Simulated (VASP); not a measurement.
Here is a VASP 6.6.1 calculation.

Contents of INCAR:

```
SYSTEM = LiPr3N2
PREC = Accurate ; ENCUT = 750
EDIFF = 1E-7 ; ISMEAR = 0
SIGMA = 0.2 ; LREAL = .False.
LASPH = .True. ; NELM = 200
ALGO = Normal ; ISIF = 3
LWAVE = .False. ; LCHARG = .False.
GGA = PE ; IBRION = 2
NSW = 36 ; EDIFFG = -0.08
GGA_COMPAT = .False. ; NELMIN = 4
LMAXMIX = 6
```

Contents of KPOINTS:

```
Automatic mesh
0
Gamma
  4 4 3
  0 0 0
```

The input POSCAR:

```
LiPr3N2
1.0
    5.1797187100      0.0000000000      0.0000000000
   -2.5898593600      4.4857679900      0.0000000000
    0.0000000000      0.0000000000      6.2081195300
Li Pr N
1 3 2
Direct
    0.0000000000      0.0000000000      0.0000000000
    0.5241303600      0.0000000000      0.0000000000
    0.0000000000      0.5241303600      0.0000000000
    0.4758696400      0.4758696400      0.0000000000
    0.3333333300      0.6666666700      0.5000000000
    0.6666666700      0.3333333300      0.5000000000
```

Potentials or basis: VASP PAW PBE potentials, release 64 (Li_sv, Pr_3, N), 4f in core.

Launch:

```sh
$ cat potpaw_PBE.64/Li_sv/POTCAR potpaw_PBE.64/Pr_3/POTCAR potpaw_PBE.64/N/POTCAR > POTCAR
$ mpirun -np 1 vasp_std > vasp.out
```

(1) What does it give for the relaxed cell?

(2) Predict the space group after relaxing (to 0.1 Å).

Answers

(1) a = 6.876 Å, b = 6.876 Å, c = 3.322 Å, α = 90.00°, β = 90.00°, γ = 120.00°.

(2) P-62m (No. 189).

Caveat: a cell axis changed by over 15 % at a fixed basis, so the end point is rough; the run has no spin polarisation.

Run time: the PBE cell relaxation behind this (6 atoms in its input) took 20 min (wall time) on one MPI rank of Intel Xeon Platinum 8488C (Sapphire Rapids). The host was shared with other jobs, which can slow a run.
